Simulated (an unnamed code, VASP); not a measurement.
Sn2PbO3: VASP beside the unnamed code

The input INCAR:

```
ALGO     = Normal         # electronic algorithm
EDIFF    = 1E-6           # SCF threshold, eV
EDIFFG   = -0.01          # ionic threshold
ENCUT    = 600            # plane-wave cutoff, eV
GGA      = PE             # functional
IBRION   = 2              # ionic algorithm
ISIF     = 3              # what is computed and relaxed
ISMEAR   = 0              # smearing method
KPAR     = 2            
LASPH    = True           # aspherical terms in the spheres
LCHARG   = False          # write CHGCAR
LREAL    = False          # projectors in reciprocal space
LWAVE    = False          # write WAVECAR
NELM     = 100            # most SCF steps
NSW      = 100            # ionic steps
PREC     = Accurate       # precision mode
SIGMA    = 0.02           # smearing width, eV
```

The input KPOINTS:

```
k-points
0
Gamma
  8 8 2
```

File POSCAR:

```
Sn2PbO3
1.0
    3.9215334681      0.0000000000      0.0000000000
    0.0000000000      3.9215334681      0.0000000000
    0.0000000000      0.0000000000     15.4410748223
Sn Pb O
4 2 6
Direct
    0.0000000000      0.0000000000      0.0816703124
    0.5000000000      0.5000000000      0.2527752052
    0.5000000000      0.5000000000      0.5940474712
    0.5000000000      0.5000000000      0.9338352925
    0.0000000000      0.0000000000      0.4065787750
    0.0000000000      0.0000000000      0.7480111576
    0.0000000000      0.5000000000      0.0042061223
    0.0000000000      0.5000000000      0.3230111990
    0.0000000000      0.5000000000      0.6643235717
    0.5000000000      0.0000000000      0.0042061223
    0.5000000000      0.0000000000      0.3230111990
    0.5000000000      0.0000000000      0.6643235717
```

Input for the unnamed code:

```yaml
crystal:
  lattice:
    - [3.9215334681, 0.0, 0.0]
    - [0.0, 3.9215334681, 0.0]
    - [0.0, 0.0, 15.4410748223]
  atoms:
    - { symbol: Sn, position: [0.0, 0.0, 0.0816703124] }
    - { symbol: Sn, position: [0.5, 0.5, 0.2527752052] }
    - { symbol: Sn, position: [0.5, 0.5, 0.5940474712] }
    - { symbol: Sn, position: [0.5, 0.5, 0.9338352925] }
    - { symbol: Pb, position: [0.0, 0.0, 0.406578775] }
    - { symbol: Pb, position: [0.0, 0.0, 0.7480111576] }
    - { symbol: O, position: [0.0, 0.5, 0.0042061223] }
    - { symbol: O, position: [0.0, 0.5, 0.323011199] }
    - { symbol: O, position: [0.0, 0.5, 0.6643235717] }
    - { symbol: O, position: [0.5, 0.0, 0.0042061223] }
    - { symbol: O, position: [0.5, 0.0, 0.323011199] }
    - { symbol: O, position: [0.5, 0.0, 0.6643235717] }
basis:
  ecutwfc: 420
kpoints:
  mp_grid: { grid: [8, 8, 2] }
hamiltonian:
  xc: pbe
scf:
  occupations: { method: gaussian, width: 0.02 }
output:
  forces: true
  stress: true
  eigenvalues: true
relax:
  adjacent_minimum: "off"
  f_tol: 0.01
  max_steps: 80
  cell: { stress_tol: 0.05 }
```

Alike in both runs: task relaxation of cell and atoms; functional PBE; k mesh 8 × 8 × 2; occupations gaussian, width 0.02 eV; no spin polarisation.

```csv
,VASP,unnamed code
version,VASP 6.6.1,unnamed code
potentials or method,"VASP PAW PBE potentials, release 64 (Sn_d, Pb_d, O)","scalar-relativistic, plane waves, PAW"
plane-wave cutoff (eV),600,420
valence electrons in the cell,120,120
```

VASP gave:

```
gap on the k mesh at the Fermi level, each at its own relaxed structure (eV)  : 0.77
relaxed volume (Å³/atom)                                                      : 19.82
relaxed length of the cell vector where the two differ most in proportion (Å) : 15.470
```

**Question.** What did the unnamed code give for the same quantities?

**Answer.** gap on the k mesh at the Fermi level, each at its own relaxed structure (eV): 0.85; relaxed volume (Å³/atom): 20.05; relaxed length of the cell vector where the two differ most in proportion (Å): 15.661.

Spin-orbit coupling is off throughout.

Cost of the runs:

- unnamed code: 6.6 min of wall time on 1 thread of an Intel Xeon Platinum 8259CL (Skylake/Cascade Lake), started by `dft run input.yaml --threads 1 --pin off --max-ram 2560MiB --backend cpu --events-out ev --progress --plain --runs-dir out`.

Each time is that of a single run on a host shared with other jobs, which can slow it. The unnamed code's time covers its whole relaxation, of 7 steps. The unnamed code was a development build.
